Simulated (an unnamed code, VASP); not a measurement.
**Two plane-wave programs on Cs2SnW3**

File INCAR:

```
PREC = Accurate ; ENCUT = 520
EDIFF = 1E-6 ; ISMEAR = 0
SIGMA = 0.2 ; LREAL = F
LASPH = T ; NELM = 60
ALGO = Fast ; ISIF = 2
LWAVE = F ; LCHARG = T
GGA = PE ; LELF = T
LVHAR = T ; NBANDS = 46
```

The input KPOINTS:

```
Automatic mesh
0
Gamma
  6 6 2
```

Contents of POSCAR:

```
Cs2SnW3
1.0
    5.3949497142      0.0000000000      0.0000000000
   -2.6974748571      4.6721635047      0.0000000000
    0.0000000000      0.0000000000     12.7669501189
Cs Sn W
2 1 3
Direct
    0.0000000000      0.0000000000      0.7731835081
    0.0000000000      0.0000000000      0.2268164919
    1.0000000000      0.0000000000      0.5000000000
    0.5000000000      0.0000000000      0.5000000000
    1.0000000000      0.5000000000      0.5000000000
    0.5000000000      0.5000000000      0.5000000000
```

Input for the unnamed code:

```yaml
crystal:
  lattice:
    - [5.3949497142, 0.0, 0.0]
    - [-2.6974748571, 4.6721635047, 0.0]
    - [0.0, 0.0, 12.7669501189]
  atoms:
    - { symbol: Cs, position: [0.0, 0.0, 0.7731835081] }
    - { symbol: Cs, position: [0.0, 0.0, 0.2268164919] }
    - { symbol: Sn, position: [1.0, 0.0, 0.5] }
    - { symbol: W, position: [0.5, 0.0, 0.5] }
    - { symbol: W, position: [1.0, 0.5, 0.5] }
    - { symbol: W, position: [0.5, 0.5, 0.5] }
basis:
  ecutwfc: 420
kpoints:
  mp_grid: { grid: [6, 6, 2] }
hamiltonian:
  xc: pbe
scf:
  occupations: { method: gaussian, width: 0.2 }
  lower_state_search: "off"
output:
  forces: true
  stress: true
  eigenvalues: true
```

Alike in both runs: task single point; functional PBE; k mesh 6 × 6 × 2; occupations gaussian, width 0.2 eV; no spin polarisation.

```csv
,VASP,unnamed code
version,VASP 6.6.1,unnamed code
potentials or method,"VASP PAW PBE potentials, release 64 (Cs_sv, Sn_d, W_sv)","scalar-relativistic, plane waves, PAW"
plane-wave cutoff (eV),520,420
valence electrons in the cell,74,74
```

```csv
,VASP,unnamed code,unnamed code less VASP
gap on the k mesh at the Fermi level (eV),none,none,-
pressure (GPa),0.0,0.0,-0.05
rms of the force components (eV/Å),0.004,0.001,-0.0032
```

Atom by atom the forces differ by 0.003 eV/Å (rms over components). A gap of «none» marks a metal or a gap that the smearing closes.

Spin-orbit coupling is off throughout.

How long it took:

- unnamed code: 2.9 s of wall time on 4 threads of an Arm Neoverse V2, started by `dft run input.yaml --threads 4 --pin off --max-ram 10240MiB --backend cpu --events-out ev --progress --plain --runs-dir out`.

Each time is that of a single run on a host shared with other jobs, which can slow it. A time includes anything else that the run computed. The unnamed code was a development build. These times show the scale of the cost.
